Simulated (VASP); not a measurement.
# InSe2 (Pmn2_1) in VASP: further runs, part 2 of 2

VASP 6.6.1. The steps go on from the part before.

## 3. Single point, PBEsol (atoms displaced along several vibrational modes)

INCAR

```
PREC = Accurate ; ENCUT = 500
EDIFF = 1E-6 ; ISMEAR = 0
SIGMA = 0.15 ; LREAL = F
LASPH = T ; NELM = 120
ALGO = Normal ; ISIF = 2
LWAVE = F ; LCHARG = F
GGA = PS ; NBANDS = 34
GGA_COMPAT = F
```

KPOINTS

```
regular mesh
0
Gamma
  10 10 4
```

POSCAR

```
InSe2
1.0
    3.8326248902      0.0000000000      0.0000000000
    0.0000000000      3.8326248902      0.0000000000
    0.0000000000      0.0000000000      9.3391386540
In Se
2 4
Direct
    0.0276266292      0.5000000000      0.7051305665
    0.5276266292      0.0000000000      0.2948694335
    0.0224531907      0.5000000000      0.3669976376
    0.5224531907      0.0000000000      0.6330023624
   -0.0626202686      0.0000000000      0.0077094904
    0.4373797314      0.5000000000     -0.0077094904
```

Potentials or basis: VASP PAW PBE potentials, release 64 (In_d, Se).

Started as:

```
$ cat potpaw_PBE.64/In_d/POTCAR potpaw_PBE.64/Se/POTCAR > POTCAR
$ mpirun -np 1 vasp_std > vasp.out
```

OUTCAR:

```text
PREC = Accurate
   ENCUT = 500
   EDIFF = 1E-6
   ISMEAR = 0
   LREAL = F
   LASPH = T
   NELM = 120
   ISIF = 2
   GGA = PS

 ion  position               nearest neighbor table
   1  0.028  0.500  0.705-   4 2.78   4 2.78   4 2.81   4 2.81   6 3.11   3 3.16
   2  0.528  0.000  0.295-   3 2.78   3 2.78   3 2.81   3 2.81   5 3.11   4 3.16
   3  0.022  0.500  0.367-   2 2.78   2 2.78   2 2.81   2 2.81   1 3.16
   4  0.522  0.000  0.633-   1 2.78   1 2.78   1 2.81   1 2.81   2 3.16
   5  0.937  0.000  0.008-   6 2.71   6 2.71   6 2.71   6 2.71   2 3.11
   6  0.437  0.500  0.992-   5 2.71   5 2.71   5 2.71   5 2.71   1 3.11

[... 1097 lines left out ...]
  Total       -0.4952522      0.7848204      0.2680306      0.0000000      0.0000000      0.0000000
  in kB       -5.7841233      9.1660328      3.1303691      0.0000000      0.0000000      0.0000000
  external PRESSURE =       2.1707595 kB  Pullay stress =       0.0000000 kB

 VOLUME and BASIS-vectors are now :
 -----------------------------------------------------------------------------
  energy-cutoff  :      500.00
  volume of cell :      137.18
      direct lattice vectors                 reciprocal lattice vectors
     3.832624890  0.000000000  0.000000000     0.260917786  0.000000000  0.000000000
     0.000000000  3.832624890  0.000000000     0.000000000  0.260917786  0.000000000
     0.000000000  0.000000000  9.339138654     0.000000000  0.000000000  0.107076256

 POSITION                                       TOTAL-FORCE (eV/Angst)
 -----------------------------------------------------------------------------------
      0.10588      1.91631      6.58531         0.037297      0.000000     -0.011915
      2.02219      0.00000      2.75383         0.037297      0.000000      0.011915
      0.08605      1.91631      3.42744         0.069194      0.000000     -0.001108
      2.00237      0.00000      5.91170         0.069194      0.000000      0.001108
      3.59262      0.00000      0.07200        -0.106491      0.000000      0.070045
      1.67631      1.91631      9.26714        -0.106491      0.000000     -0.070045
 -----------------------------------------------------------------------------------
    total drift:                               -0.000607      0.000000     -0.000003

  FREE ENERGIE OF THE ION-ELECTRON SYSTEM (eV)
  ---------------------------------------------------
  free  energy   TOTEN  =       -22.7813005957 eV

  energy  without entropy=      -22.7579555700  energy(sigma->0) =      -22.76962808
```

stdout:

```text
POSCAR found type information on POSCAR InSe
 POSCAR found :  2 types and       6 ions
 scaLAPACK will be used
 -----------------------------------------------------------------------------
|                                                                             |
|                                                                             |
|     You enforced a specific xc type in the INCAR file but a different       |
|     I HOPE YOU KNOW WHAT YOU ARE DOING!                                     |
|                                                                             |
 -----------------------------------------------------------------------------

 LDA part: xc-table for (Slater+PW92), standard interpolation
 POSCAR, INCAR and KPOINTS ok, starting setup
 FFT: planning ... GRIDC
 FFT: planning ... GRID_SOFT
 FFT: planning ... GRID
 WAVECAR not read
 entering main loop
```

It took 9.6 min on 1 thread of Oxide Virtual Turin-like, shared host; peak memory 0.45 GiB.

What came out:

```
Free energy            : -22.7813 eV
Pressure               : 0.2 GPa
Largest force          : 0.127 eV/Å
Band gap on the k mesh : zero (bands 25 and 26 overlap by 2.14 eV)
```

Forces in eV/Å, atoms in the order of the input:
```
In   0.037  0.000 -0.012
In   0.037  0.000  0.012
Se   0.069  0.000 -0.001
Se   0.069  0.000  0.001
Se  -0.106  0.000  0.070
Se  -0.106  0.000 -0.070
```

Stress tensor (GPa, compression positive):
```
-0.58  0.00  0.00
 0.00  0.92  0.00
 0.00  0.00  0.31
```

Levels at points of the mesh, in eV from the Fermi level:
```
           k point  band 23  band 24  band 25  band 26  band 27  band 28
(0.00, 0.00, 0.00)    -1.81    -1.79     0.18     0.70     2.86     2.98
(0.50, 0.00, 0.00)    -1.18    -1.18    -0.98    -0.98     1.83     1.83
(0.00, 0.50, 0.00)    -1.41    -1.41    -0.99    -0.99     2.03     2.03
(0.50, 0.50, 0.00)    -1.62    -1.62    -1.02    -1.02     2.54     2.54
(0.00, 0.00, 0.50)    -1.70    -0.92     0.09     0.73     2.03     2.90
(0.50, 0.00, 0.50)    -1.00    -1.00    -0.81    -0.81     1.14     1.14
(0.00, 0.50, 0.50)    -1.08    -1.08    -0.98    -0.98     1.34     1.34
(0.50, 0.50, 0.50)    -2.17    -2.17    -1.25    -1.25     3.45     3.45
```

Caveat: the cell differs from its parent crystal (atoms displaced along several vibrational modes); the PAW data sets were made with another functional, which shifts forces and pressure a little; spin-orbit coupling is left out, which moves the levels of the heavy elements.

## 4. Single point, PBEsol (atoms displaced along several vibrational modes)

INCAR

```
SYSTEM = InSe2
ALGO = Normal
EDIFF = 1E-6
ENCUT = 500
GGA = PS
GGA_COMPAT = .False.
ISIF = 2
ISMEAR = 0
LASPH = .True.
LCHARG = .False.
LREAL = .False.
LWAVE = .False.
NBANDS = 34
NELM = 120
PREC = Accurate
SIGMA = 0.15
```

KPOINTS

```
k-points
0
Gamma
  10 10 4
  0 0 0
```

POSCAR

```
InSe2
1.0
    3.8326248902      0.0000000000      0.0000000000
    0.0000000000      3.8326248902      0.0000000000
    0.0000000000      0.0000000000      9.3391386540
In Se
2 4
Direct
    0.0552532584      0.5000000000      0.7051305665
    0.5552532584      0.0000000000      0.2948694335
    0.0449063814      0.5000000000      0.3669976376
    0.5449063814      0.0000000000      0.6330023624
   -0.1252405372      0.0000000000     -0.0077094904
    0.3747594628      0.5000000000      0.0077094904
```

Started as:

```
$ cat potpaw_PBE.64/In_d/POTCAR potpaw_PBE.64/Se/POTCAR > POTCAR
$ mpirun -np 1 vasp_std > vasp.out
```

Wall time 12 min (1 thread of Oxide Virtual Turin-like, shared host); peak memory 0.45 GiB.

The run converged. Its results:

```yaml
Free_energy: -22.7958 eV
Pressure: 0.5 GPa
Largest_force: 0.415 eV/Å
Band_gap_on_the_k_mesh: zero (bands 25 and 26 overlap by 2.03 eV)
```

Forces on the atoms (eV/Å):
```
In   0.045  0.000  0.036
In   0.045  0.000 -0.036
Se   0.065  0.000 -0.015
Se   0.065  0.000  0.015
Se  -0.110  0.000  0.400
Se  -0.110  0.000 -0.400
```

Stress tensor (GPa, compression positive):
```
0.13 0.00 0.00
0.00 0.97 0.00
0.00 0.00 0.30
```

Levels at points of the mesh, in eV from the Fermi level:
| k point | band 22 | band 23 | band 24 | band 25 | band 26 | band 27 | band 28 | band 29 |
| --- | --- | --- | --- | --- | --- | --- | --- | --- |
| (0.00, 0.00, 0.00) | -2.04 | -1.88 | -1.82 | 0.19 | 0.74 | 2.88 | 2.95 | 3.30 |
| (0.50, 0.00, 0.00) | -2.05 | -1.43 | -1.43 | -1.02 | -1.02 | 2.00 | 2.00 | 3.03 |
| (0.00, 0.50, 0.00) | -1.98 | -1.32 | -1.32 | -1.01 | -1.01 | 1.87 | 1.87 | 3.00 |
| (0.50, 0.50, 0.00) | -3.87 | -1.65 | -1.65 | -1.09 | -1.09 | 2.68 | 2.68 | 3.86 |
| (0.00, 0.00, 0.50) | -1.78 | -1.74 | -0.93 | -0.04 | 0.84 | 1.94 | 2.88 | 2.95 |
| (0.50, 0.00, 0.50) | -1.68 | -1.03 | -1.03 | -1.00 | -1.00 | 1.31 | 1.31 | 3.53 |
| (0.00, 0.50, 0.50) | -1.72 | -1.05 | -1.05 | -0.82 | -0.82 | 1.17 | 1.17 | 3.50 |
| (0.50, 0.50, 0.50) | -3.65 | -2.53 | -2.53 | -0.85 | -0.85 | 3.33 | 3.33 | 4.66 |

Caveat: the cell differs from its parent crystal (atoms displaced along several vibrational modes); the PAW data sets were made with another functional, which shifts forces and pressure a little; spin-orbit coupling is left out, which moves the levels of the heavy elements.

## 5. Single point, PBEsol (atoms displaced along several vibrational modes)

INCAR

```
SYSTEM = InSe2
ALGO = Normal ; EDIFF = 1E-6
ENCUT = 500 ; GGA = PS
GGA_COMPAT = .False. ; ISIF = 2
ISMEAR = 0 ; LASPH = .True.
LCHARG = .False. ; LREAL = .False.
LWAVE = .False. ; NBANDS = 34
NELM = 120 ; PREC = Accurate
SIGMA = 0.15
```

KPOINTS is that of step 4.

POSCAR

```
InSe2
1.0
    3.8326248902      0.0000000000      0.0000000000
    0.0000000000      3.8326248902      0.0000000000
    0.0000000000      0.0000000000      9.3391386540
In Se
2 4
Direct
    0.0138133146      0.5000000000      0.7051305665
    0.5138133146      0.0000000000      0.2948694335
    0.0112265953      0.5000000000      0.3669976376
    0.5112265953      0.0000000000      0.6330023624
   -0.0313101343      0.0000000000     -0.0192737261
    0.4686898657      0.5000000000      0.0192737261
```

Potentials or basis: VASP PAW PBE potentials, release 64 (In_d, Se).

Started as:

```
$ cat potpaw_PBE.64/In_d/POTCAR potpaw_PBE.64/Se/POTCAR > POTCAR
$ mpirun -np 1 vasp_std > vasp.out
```

OUTCAR:

```text
SYSTEM = InSe2
   EDIFF = 1E-6
   ENCUT = 500
   GGA = PS
   ISIF = 2
   ISMEAR = 0
   LASPH = .True.
   LREAL = .False.
   NELM = 120
   PREC = Accurate

 ion  position               nearest neighbor table
   1  0.014  0.500  0.705-   4 2.79   4 2.79   4 2.80   4 2.80   3 3.16   5 3.21   5 3.21
   2  0.514  0.000  0.295-   3 2.79   3 2.79   3 2.80   3 2.80   4 3.16   6 3.21   6 3.21
   3  0.011  0.500  0.367-   2 2.79   2 2.79   2 2.80   2 2.80   1 3.16
   4  0.511  0.000  0.633-   1 2.79   1 2.79   1 2.80   1 2.80   2 3.16
   5  0.969  0.000  0.981-   6 2.73   6 2.73   6 2.73   6 2.73   1 3.21   1 3.21
   6  0.469  0.500  0.019-   5 2.73   5 2.73   5 2.73   5 2.73   2 3.21   2 3.21

  LATTYP: Found a simple tetragonal cell.
 ALAT       =     3.8326248902
 C/A-ratio  =     2.4367473785

  Lattice vectors:

 A1 = (   3.8326248902,   0.0000000000,   0.0000000000)
 A2 = (   0.0000000000,   3.8326248902,   0.0000000000)
 A3 = (   0.0000000000,   0.0000000000,   9.3391386540)

Analysis of symmetry for initial positions (statically):
=====================================================================
 Subroutine PRICEL returns:
 Original cell was already a primitive cell.

 Routine SETGRP: Setting up the symmetry group for a
 simple tetragonal supercell.

 Subroutine GETGRP returns: Found  4 space group operations
 (whereof  2 operations were pure point group operations)
 out of a pool of 16 trial point group operations.

The static configuration has the point symmetry C_1h.
 The point group associated with its full space group is C_2v.

Analysis of symmetry for dynamics (positions and initial velocities):
=====================================================================
 Subroutine PRICEL returns:
 Original cell was already a primitive cell.

 Routine SETGRP: Setting up the symmetry group for a
 simple tetragonal supercell.

 Subroutine GETGRP returns: Found  4 space group operations
 (whereof  2 operations were pure point group operations)
 out of a pool of 16 trial point group operations.

The dynamic configuration has the point symmetry C_1h.
 The point group associated with its full space group is C_2v.

 Subroutine INISYM returns: Found  4 space group operations
 (whereof  2 operations are pure point group operations),
 and found     1 'primitive' translations

----------------------------------------------------------------------------------------

                                     Primitive cell

  volume of cell :     137.1827

  direct lattice vectors                    reciprocal lattice vectors
     3.832624890  0.000000000  0.000000000     0.260917786  0.000000000  0.000000000
     0.000000000  3.832624890  0.000000000     0.000000000  0.260917786  0.000000000
     0.000000000  0.000000000  9.339138654     0.000000000  0.000000000  0.107076256

  length of vectors
     3.832624890  3.832624890  9.339138654     0.260917786  0.260917786  0.107076256

  position of ions in fractional coordinates (direct lattice)
     0.013813315  0.500000000  0.705130567
     0.513813315  0.000000000  0.294869433
     0.011226595  0.500000000  0.366997638
     0.511226595  0.000000000  0.633002362
     0.968689866  0.000000000  0.980726274
[... 38 lines left out ...]
            Coordinates               Weight
  0.000000  0.000000  0.000000      1.000000
  0.100000  0.000000  0.000000      2.000000
  0.000000  0.100000  0.000000      2.000000
  0.200000  0.000000  0.000000      2.000000
  0.000000  0.200000  0.000000      2.000000
  0.300000  0.000000  0.000000      2.000000
[... 16 lines left out ...]
 -0.200000  0.300000  0.000000      4.000000
  0.400000  0.200000  0.000000      4.000000
 [... further k-points ...]
   k-points           NKPTS =    108   k-points in BZ     NKDIM =    108   number of bands    NBANDS=     34
   number of dos      NEDOS =    301   number of ions     NIONS =      6
   total plane-waves  NPLWV =  54880
   dimension x,y,z NGX =    28 NGY =   28 NGZ =   70
   dimension x,y,z NGXF=    56 NGYF=   56 NGZF=  140
   ions per type =               2   4
   NGX,Y,Z   is equivalent  to a cutoff of  12.15, 12.15, 12.46 a.u.
   NGXF,Y,Z  is equivalent  to a cutoff of  24.29, 24.29, 24.92 a.u.
 SYSTEM =  InSe2
   PREC   = accura    normal or accurate (medium, high low for compatibility)
   ISTART =      0    job   : 0-new  1-cont  2-samecut
   ICHARG =      2    charge: 1-file 2-atom 10-const
   ISPIN  =      1    spin polarized calculation?
   LNONCOLLINEAR =      F non collinear calculations
   LSORBIT =      F    spin-orbit coupling
   LASPH  =      T    aspherical Exc in radial PAW
   ENCUT  =  500.0 eV  36.75 Ry    6.06 a.u.   6.99  6.99 17.03*2*pi/ulx,y,z
   NELM   =    120;   NELMIN=  2; NELMDL= -5     # of ELM steps
   EDIFF  = 0.1E-05   stopping-criterion for ELM
   LREAL  =      F    real-space projection
   EDIFFG = 0.1E-04   stopping-criterion for IOM
   NSW    =      0    number of steps for IOM
   IBRION =     -1    ionic relax: 0-MD 1-quasi-New 2-CG
   NFREE  =      0    steps in history (QN), initial steepest desc. (CG)
   ISIF   =      2    stress and relaxation
   ISYM   =      2    0-nonsym 1-usesym 2-fastsym
   POTIM  = 0.5000    time-step for ionic-motion
   TEBEG  =    0.0;   TEEND  =   0.0 temperature during run
   PSTRESS=    0.0 pullay stress
   NELECT =      50.0000    total number of electrons
   NUPDOWN=      -1.0000    fix difference up-down
   EMIN   =  10.00;   EMAX   =-10.00  energy-range for DOS
   EFERMI =   0.00;   METHOD = LEGACY
   ISMEAR =     0;   SIGMA  =   0.15  broadening in eV -4-tet -1-fermi 0-gaus
   EFERMI_NEDOS =   21; number of points for ismear=-14 and -15
   IALGO  =     38    algorithm
   IMIX   =      4    mixing-type and parameters
     AMIX     =   0.40;   BMIX     =  1.00
     AMIX_MAG =   1.60;   BMIX_MAG =  1.00
  volume/ion in A,a.u.               =      22.86       154.29
  Fermi-wavevector in a.u.,A,eV,Ry     =   1.169405  2.209855 18.606082  1.367508
  Thomas-Fermi vector in A             =   2.305878
   LORBIT       =      0    0 simple, 1 ext, 2 COOP (PROOUT), +10 PAW based schemes
   GGA     = PS    functional components
   LHFCALC =     F    Hartree Fock is set to
   AEXX    =    0.0000 exact exchange contribution
   IVDW    =     0    specifies the selected vdW correction
   LEPSILON=     F    determine dielectric tensor
   LRPA    =     F    only Hartree local field effects (RPA)
 non-spin polarized calculation
 Gauss-broadening in eV      SIGMA  =   0.15
  energy-cutoff  :      500.00
  volume of cell :      137.18
 maximum number of plane-waves:      3504
   NGX = 13   NGY = 13   NGZ = 35

 number of electron      49.9999991 magnetization

 Free energy of the ion-electron system (eV)
  ---------------------------------------------------
  ext. energy  EPLUGINS =         0.00000000
  ---------------------------------------------------
  free energy    TOTEN  =       -22.72915922 eV

  energy without entropy =      -22.70747767  energy(sigma->0) =      -22.71831844

 E-fermi :   5.6469     XC(G=0): -10.3373

 val. band max:        5.6442187820   @ k =   0.0000   0.4000   0.5000
 cond. band min:       5.6553874173   @ k =   0.0000   0.1000   0.2500
 fundamental gap:      0.0111686353
 Fermi energy:         5.6468661035

 k-point     1 :       0.0000    0.0000    0.0000
  band No.  band energies     occupation
      1      -9.8016      2.00000
      2      -9.0849      2.00000
      3      -9.0204      2.00000
      4      -8.8259      2.00000
      5      -8.8190      2.00000
      6      -8.7651      2.00000
[... 877 lines left out ...]
     33      10.9645      0.00000
     34      11.8435      0.00000

 [... further k-points ...]

------------------------ aborting loop because EDIFF is reached ----------------------------------------

  FORCE on cell =-STRESS in cart. coord.  units (eV):
  Direction    XX          YY          ZZ          XY          YZ          ZX
  --------------------------------------------------------------------------------------
  -------------------------------------------------------------------------------------
  Total        0.6729039     -0.9980469      0.2841165      0.0000000      0.0000000      0.0000000
  in kB        7.8589436    -11.6563370      3.3182380      0.0000000      0.0000000      0.0000000
  external PRESSURE =      -0.1597185 kB  Pullay stress =       0.0000000 kB

 VOLUME and BASIS-vectors are now :
 -----------------------------------------------------------------------------
  energy-cutoff  :      500.00
  volume of cell :      137.18
      direct lattice vectors                 reciprocal lattice vectors
     3.832624890  0.000000000  0.000000000     0.260917786  0.000000000  0.000000000
     0.000000000  3.832624890  0.000000000     0.000000000  0.260917786  0.000000000
     0.000000000  0.000000000  9.339138654     0.000000000  0.000000000  0.107076256

 POSITION                                       TOTAL-FORCE (eV/Angst)
 -----------------------------------------------------------------------------------
      0.05294      1.91631      6.58531         0.005384      0.000000     -0.037995
      1.96925      0.00000      2.75383         0.005384      0.000000      0.037995
      0.04303      1.91631      3.42744        -0.033741      0.000000      0.051894
      1.95934      0.00000      5.91170        -0.033741      0.000000     -0.051894
      3.71262      0.00000      9.15914         0.028357      0.000000      0.187953
      1.79631      1.91631      0.18000         0.028357      0.000000     -0.187953
 -----------------------------------------------------------------------------------
    total drift:                               -0.000734      0.000000     -0.000007

  FREE ENERGIE OF THE ION-ELECTRON SYSTEM (eV)
  ---------------------------------------------------
  free  energy   TOTEN  =       -22.7291592173 eV

  energy  without entropy=      -22.7074776652  energy(sigma->0) =      -22.71831844
```

It took 7.4 min on 1 thread of Oxide Virtual Turin-like, shared host; peak memory 0.45 GiB.

What came out:

* Free energy: -22.7292 eV
* Pressure: 0.0 GPa
* Largest force: 0.190 eV/Å
* Band gap on the k mesh: zero (bands 25 and 26 overlap by 2.38 eV)

Forces in eV/Å, atoms in the order of the input:
```
In   0.005  0.000 -0.038
In   0.005  0.000  0.038
Se  -0.034  0.000  0.052
Se  -0.034  0.000 -0.052
Se   0.028  0.000  0.188
Se   0.028  0.000 -0.188
```

Caveat: the cell differs from its parent crystal (atoms displaced along several vibrational modes); the PAW data sets were made with another functional, which shifts forces and pressure a little; spin-orbit coupling is left out, which moves the levels of the heavy elements.

## 6. The runs side by side

```tsv
cell	gap on the mesh (eV)	pressure (GPa)	largest force (eV/Å)
as given, atomic positions A	none	0.7	0.22
as given, atomic positions B	none	0.2	0.13
as given, atomic positions C	none	0.5	0.42
as given, atomic positions D	none	0.0	0.19
```

Alike in all rows: task single point; level PBEsol; potentials or basis VASP PAW PBE potentials, release 64 (In_d, Se); no spin polarisation; k mesh 10 × 10 × 4; cutoff (eV) 500; smearing gaussian 0.15 eV.

Caveats: the PAW data sets were made with another functional, which shifts forces and pressure a little; spin-orbit coupling is left out, which moves the levels of the heavy elements.

Absolute energies hang on the potentials; compare differences alone.

The gap in the log of VASP goes by the Fermi energy; the results here count the filled bands.